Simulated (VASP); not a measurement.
# In2P3 (R-3m) in VASP: single point with PBE

Aim: the single point of In2P3 with PBE.

All numbers are computed with VASP 6.6.1; they aren't measurements. Logs are shortened: lines on timing, memory, paths and dates and some standing lists are left out, and cuts for length are marked.

### 1 The cell of the first run

It takes space group R-3m (No. 166, trigonal). Conventional cell: a = 3.833 Å, b = 3.833 Å, c = 24.486 Å, α = 90.00°, β = 90.00°, γ = 120.00°. In (site symmetry 3m) has 6 P at 2.71 to 2.97 Å within 3.6 Å. P (site symmetry -3m) has 6 In at 2.71 Å within 3.6 Å. P (site symmetry 3m) has 3 P at 2.46 Å and 3 In at 2.97 Å within 3.2 Å.

### 2 Single point, PBE

File INCAR:

```
ALGO     = Normal         # electronic algorithm
EDIFF    = 1E-6           # SCF threshold, eV
ENCUT    = 520            # plane-wave cutoff, eV
GGA      = PE             # functional
ISIF     = 2              # what is computed and relaxed
ISMEAR   = 0              # smearing method
LASPH    = True           # aspherical terms in the spheres
LCHARG   = False          # write CHGCAR
LREAL    = False          # projectors in reciprocal space
LWAVE    = False          # write WAVECAR
NBANDS   = 28             # bands
NELM     = 100            # most SCF steps
PREC     = Accurate       # precision mode
SIGMA    = 0.1            # smearing width, eV
```

File KPOINTS:

```
k-points
0
Gamma
  12 12 12
```

File POSCAR:

```
In2P3
1.0
    1.9165850387      1.1065408880      8.1618845345
   -1.9165850387      1.1065408880      8.1618845345
    0.0000000000     -2.2130817761      8.1618845345
In P
2 3
Direct
    0.3970353075      0.3970353075      0.3970353075
    0.6029646925      0.6029646925      0.6029646925
    0.0000000000      0.0000000000      0.0000000000
    0.1885357706      0.1885357706      0.1885357706
    0.8114642294      0.8114642294      0.8114642294
```

Potentials or basis: VASP PAW PBE potentials, release 64 (In_d, P).

The run is started by

```console
cat potpaw_PBE.64/In_d/POTCAR potpaw_PBE.64/P/POTCAR > POTCAR
mpirun -np 1 vasp_std > vasp.out
```

OUTCAR:

```text
EDIFF = 1E-6
   ENCUT = 520
   GGA = PE
   ISIF = 2
   ISMEAR = 0
   LASPH = True
   LREAL = False
   NELM = 100
   PREC = Accurate

 ion  position               nearest neighbor table
   1  0.397  0.397  0.397-   3 2.71   3 2.71   3 2.71   5 2.97   5 2.97   5 2.97   2 3.82   2 3.82
                             2 3.82
   2  0.603  0.603  0.603-   3 2.71   3 2.71   3 2.71   4 2.97   4 2.97   4 2.97   1 3.82   1 3.82
                             1 3.82
   3  0.000  0.000  0.000-   2 2.71   2 2.71   1 2.71   1 2.71   2 2.71   1 2.71
   4  0.189  0.189  0.189-   5 2.46   5 2.46   5 2.46   2 2.97   2 2.97   2 2.97
   5  0.811  0.811  0.811-   4 2.46   4 2.46   4 2.46   1 2.97   1 2.97   1 2.97

  LATTYP: Found a trigonal (rhomboedric) cell.
 ALAT       =     8.4566003868
 COS(alpha) =     0.8972706440

  Lattice vectors:

 A1 = (   1.9165850387,   1.1065408880,   8.1618845345)
 A2 = (  -1.9165850387,   1.1065408880,   8.1618845345)
 A3 = (   0.0000000000,  -2.2130817761,   8.1618845345)

Analysis of symmetry for initial positions (statically):
=====================================================================
 Subroutine PRICEL returns:
 Original cell was already a primitive cell.

 Routine SETGRP: Setting up the symmetry group for a
 trigonal (rhombohedral) supercell.

 Subroutine GETGRP returns: Found 12 space group operations
 (whereof 12 operations were pure point group operations)
 out of a pool of 12 trial point group operations.

The static configuration has the point symmetry D_3d.

Analysis of symmetry for dynamics (positions and initial velocities):
=====================================================================
 Subroutine PRICEL returns:
 Original cell was already a primitive cell.

 Routine SETGRP: Setting up the symmetry group for a
 trigonal (rhombohedral) supercell.

 Subroutine GETGRP returns: Found 12 space group operations
 (whereof 12 operations were pure point group operations)
 out of a pool of 12 trial point group operations.

The dynamic configuration has the point symmetry D_3d.

 Subroutine INISYM returns: Found 12 space group operations
 (whereof 12 operations are pure point group operations),
 and found     1 'primitive' translations

----------------------------------------------------------------------------------------

                                     Primitive cell

  volume of cell :     103.8574

  direct lattice vectors                    reciprocal lattice vectors
     1.916585039  1.106540888  8.161884535     0.260880676  0.150619528  0.040840241
    -1.916585039  1.106540888  8.161884535    -0.260880676  0.150619528  0.040840241
     0.000000000 -2.213081776  8.161884535     0.000000000 -0.301239057  0.040840241

  length of vectors
     8.456600387  8.456600387  8.456600387     0.303994892  0.303994892  0.303994892

  position of ions in fractional coordinates (direct lattice)
     0.397035307  0.397035307  0.397035307
     0.602964693  0.602964693  0.602964693
     0.000000000  0.000000000  0.000000000
     0.188535771  0.188535771  0.188535771
     0.811464229  0.811464229  0.811464229

  ion indices of the primitive-cell ions
   primitive index   ion index
                 1           1
                 2           2
                 3           3
                 4           4
                 5           5

----------------------------------------------------------------------------------------

 KPOINTS: k-points

Automatic generation of k-mesh.
 Grid dimensions read from file:
 generate k-points for:   12   12   12

 Generating k-lattice:

  Cartesian coordinates                     Fractional coordinates (reciprocal lattice)
     0.021740056  0.012551627  0.003403353     0.083333333  0.000000000  0.000000000
    -0.021740056  0.012551627  0.003403353     0.000000000  0.083333333  0.000000000
     0.000000000 -0.025103255  0.003403353     0.000000000  0.000000000  0.083333333

  Length of vectors
     0.025332908  0.025332908  0.025332908

  Shift w.r.t. Gamma in fractional coordinates (k-lattice)
     0.000000000  0.000000000  0.000000000

 Subroutine IBZKPT returns following result:
 ===========================================

 Found    189 irreducible k-points:

 Following reciprocal coordinates:
            Coordinates               Weight
  0.000000  0.000000  0.000000      1.000000
  0.083333  0.000000 -0.000000      6.000000
  0.166667  0.000000 -0.000000      6.000000
  0.250000 -0.000000 -0.000000      6.000000
  0.333333  0.000000 -0.000000      6.000000
  0.416667  0.000000  0.000000      6.000000
[... 16 lines left out ...]
  0.500000  0.166667 -0.000000     12.000000
 -0.416667  0.166667 -0.000000     12.000000
 [... further k-points ...]
   k-points           NKPTS =    189   k-points in BZ     NKDIM =    189   number of bands    NBANDS=     28
   number of dos      NEDOS =    301   number of ions     NIONS =      5
   total plane-waves  NPLWV = 262144
   dimension x,y,z NGX =    64 NGY =   64 NGZ =   64
   dimension x,y,z NGXF=   128 NGYF=  128 NGZF=  128
   ions per type =               2   3
   NGX,Y,Z   is equivalent  to a cutoff of  12.58, 12.58, 12.58 a.u.
   NGXF,Y,Z  is equivalent  to a cutoff of  25.16, 25.16, 25.16 a.u.
 SYSTEM =  unknown system
   PREC   = accura    normal or accurate (medium, high low for compatibility)
   ISTART =      0    job   : 0-new  1-cont  2-samecut
   ICHARG =      2    charge: 1-file 2-atom 10-const
   ISPIN  =      1    spin polarized calculation?
   LNONCOLLINEAR =      F non collinear calculations
   LSORBIT =      F    spin-orbit coupling
   LASPH  =      T    aspherical Exc in radial PAW
   ENCUT  =  520.0 eV  38.22 Ry    6.18 a.u.  15.72 15.72 15.72*2*pi/ulx,y,z
   NELM   =    100;   NELMIN=  2; NELMDL= -5     # of ELM steps
   EDIFF  = 0.1E-05   stopping-criterion for ELM
   LREAL  =      F    real-space projection
   EDIFFG = 0.1E-04   stopping-criterion for IOM
   NSW    =      0    number of steps for IOM
   IBRION =     -1    ionic relax: 0-MD 1-quasi-New 2-CG
   NFREE  =      0    steps in history (QN), initial steepest desc. (CG)
   ISIF   =      2    stress and relaxation
   ISYM   =      2    0-nonsym 1-usesym 2-fastsym
   POTIM  = 0.5000    time-step for ionic-motion
   TEBEG  =    0.0;   TEEND  =   0.0 temperature during run
   PSTRESS=    0.0 pullay stress
   NELECT =      41.0000    total number of electrons
   NUPDOWN=      -1.0000    fix difference up-down
   EMIN   =  10.00;   EMAX   =-10.00  energy-range for DOS
   EFERMI =   0.00;   METHOD = LEGACY
   ISMEAR =     0;   SIGMA  =   0.10  broadening in eV -4-tet -1-fermi 0-gaus
   EFERMI_NEDOS =   21; number of points for ismear=-14 and -15
   IALGO  =     38    algorithm
   IMIX   =      4    mixing-type and parameters
     AMIX     =   0.40;   BMIX     =  1.00
     AMIX_MAG =   1.60;   BMIX_MAG =  1.00
  volume/ion in A,a.u.               =      20.77       140.17
  Fermi-wavevector in a.u.,A,eV,Ry     =   1.200947  2.269460 19.623312  1.442273
  Thomas-Fermi vector in A             =   2.336769
   LORBIT       =      0    0 simple, 1 ext, 2 COOP (PROOUT), +10 PAW based schemes
   GGA     = PE    functional components
   LHFCALC =     F    Hartree Fock is set to
   AEXX    =    0.0000 exact exchange contribution
   IVDW    =     0    specifies the selected vdW correction
   LEPSILON=     F    determine dielectric tensor
   LRPA    =     F    only Hartree local field effects (RPA)
 non-spin polarized calculation
 Gauss-broadening in eV      SIGMA  =   0.10
  energy-cutoff  :      520.00
  volume of cell :      103.86
 maximum number of plane-waves:      2817
   NGX = 31   NGY = 31   NGZ = 31

 number of electron      41.0000005 magnetization

 Free energy of the ion-electron system (eV)
  ---------------------------------------------------
  ext. energy  EPLUGINS =         0.00000000
  ---------------------------------------------------
  free energy    TOTEN  =       -20.86477524 eV

  energy without entropy =      -20.85453318  energy(sigma->0) =      -20.85965421

 E-fermi :   7.3016     XC(G=0): -10.3269

 val. band max:        7.2936212154   @ k =  -0.1667   0.5000   0.0833
 cond. band min:       7.3060311677   @ k =  -0.3333   0.4167   0.2500
 fundamental gap:      0.0124099523
 Fermi energy:         7.3016189048

 k-point     1 :       0.0000    0.0000    0.0000
  band No.  band energies     occupation
      1      -7.1311      2.00000
      2      -7.1311      2.00000
      3      -7.0922      2.00000
      4      -7.0899      2.00000
      5      -7.0899      2.00000
      6      -7.0661      2.00000
[... 20 lines left out ...]
     27      11.3862      0.00000
     28      13.9666      0.00000

 k-point     2 :       0.0833    0.0000   -0.0000
  band No.  band energies     occupation
      1      -7.1486      2.00000
      2      -7.1255      2.00000
      3      -7.0943      2.00000
      4      -7.0840      2.00000
      5      -7.0828      2.00000
      6      -7.0670      2.00000
[... 20 lines left out ...]
     27      12.0293      0.00000
     28      13.1961      0.00000

 k-point     3 :       0.1667    0.0000   -0.0000
  band No.  band energies     occupation
      1      -7.1945      2.00000
      2      -7.1122      2.00000
      3      -7.1080      2.00000
      4      -7.0759      2.00000
      5      -7.0707      2.00000
      6      -7.0642      2.00000
[... 20 lines left out ...]
     27      12.0672      0.00000
     28      12.5724      0.00000

 k-point     4 :       0.2500   -0.0000   -0.0000
  band No.  band energies     occupation
      1      -7.2558      2.00000
      2      -7.1282      2.00000
      3      -7.1024      2.00000
      4      -7.0900      2.00000
      5      -7.0586      2.00000
      6      -7.0547      2.00000
[... 578 lines left out ...]
     27      12.4097      0.00000
     28      12.7664      0.00000

 k-point    23 :       0.5000    0.1667   -0.0000
  band No.  band energies     occupation
      1      -7.3331      2.00000
      2      -7.1566      2.00000
      3      -7.1220      2.00000
      4      -7.0896      2.00000
      5      -7.0749      2.00000
      6      -7.0516      2.00000
[... 20 lines left out ...]
     27      12.3520      0.00000
     28      13.3377      0.00000

 k-point    24 :      -0.4167    0.1667   -0.0000
  band No.  band energies     occupation
      1      -7.3429      2.00000
      2      -7.1529      2.00000
      3      -7.1318      2.00000
      4      -7.0917      2.00000
      5      -7.0749      2.00000
      6      -7.0483      2.00000
[... 20 lines left out ...]
     27      12.7210      0.00000
     28      13.5406      0.00000

 [... further k-points ...]

------------------------ aborting loop because EDIFF is reached ----------------------------------------

  FORCE on cell =-STRESS in cart. coord.  units (eV):
  Direction    XX          YY          ZZ          XY          YZ          ZX
  --------------------------------------------------------------------------------------
  -------------------------------------------------------------------------------------
  Total       -0.0529852     -0.0529852     -0.0250728      0.0000000      0.0000000      0.0000000
  in kB       -0.8173877     -0.8173877     -0.3867910      0.0000000      0.0000000      0.0000000
  external PRESSURE =      -0.6738554 kB  Pullay stress =       0.0000000 kB

 VOLUME and BASIS-vectors are now :
 -----------------------------------------------------------------------------
  energy-cutoff  :      520.00
  volume of cell :      103.86
      direct lattice vectors                 reciprocal lattice vectors
     1.916585039  1.106540888  8.161884535     0.260880676  0.150619528  0.040840241
    -1.916585039  1.106540888  8.161884535    -0.260880676  0.150619528  0.040840241
     0.000000000 -2.213081776  8.161884535     0.000000000 -0.301239057  0.040840241

 POSITION                                       TOTAL-FORCE (eV/Angst)
 -----------------------------------------------------------------------------------
      0.00000     -0.00000      9.72167        -0.000000      0.000000     -0.001076
      0.00000     -0.00000     14.76398        -0.000000     -0.000000      0.001076
      0.00000      0.00000      0.00000         0.000000     -0.000000     -0.000000
      0.00000     -0.00000      4.61642        -0.000000      0.000000     -0.013050
      0.00000     -0.00000     19.86923        -0.000000     -0.000000      0.013050
 -----------------------------------------------------------------------------------
    total drift:                                0.000000      0.000000     -0.000000

  FREE ENERGIE OF THE ION-ELECTRON SYSTEM (eV)
  ---------------------------------------------------
  free  energy   TOTEN  =       -20.8647752412 eV

  energy  without entropy=      -20.8545331812  energy(sigma->0) =      -20.85965421
```

It took 32 min on 1 thread of Intel Xeon Platinum 8488C (Sapphire Rapids), shared host; peak memory 0.84 GiB.

Results:

* Free energy: -20.8648 eV
* Pressure: -0.1 GPa
* Largest force: 0.013 eV/Å
* Band gap on the k mesh: zero (an odd number of electrons rules out a gap without spin polarisation)

Forces in eV/Å, atoms in the order of the input:
```
In   0.000  0.000 -0.001
In   0.000  0.000  0.001
P    0.000  0.000  0.000
P    0.000  0.000 -0.013
P    0.000  0.000  0.013
```

Levels at points of the mesh, in eV from the Fermi level:
```tsv
k point	band 18	band 19	band 20	band 21	band 22	band 23
(0.00, 0.00, 0.00)	-0.95	-0.30	-0.30	0.84	0.84	1.93
(0.50, 0.00, 0.00)	-2.24	-1.79	-1.43	-1.08	0.33	2.21
(0.50, 0.50, 0.00)	-3.38	-3.09	-1.55	0.12	0.86	1.33
(0.50, 0.50, 0.50)	-0.92	-0.25	-0.25	0.69	0.69	1.09
```

Caveat: spin-orbit coupling is left out, which moves the levels of the heavy elements; an odd number of electrons without spin polarisation forces a metal; a magnetic or distorted state may lie lower.
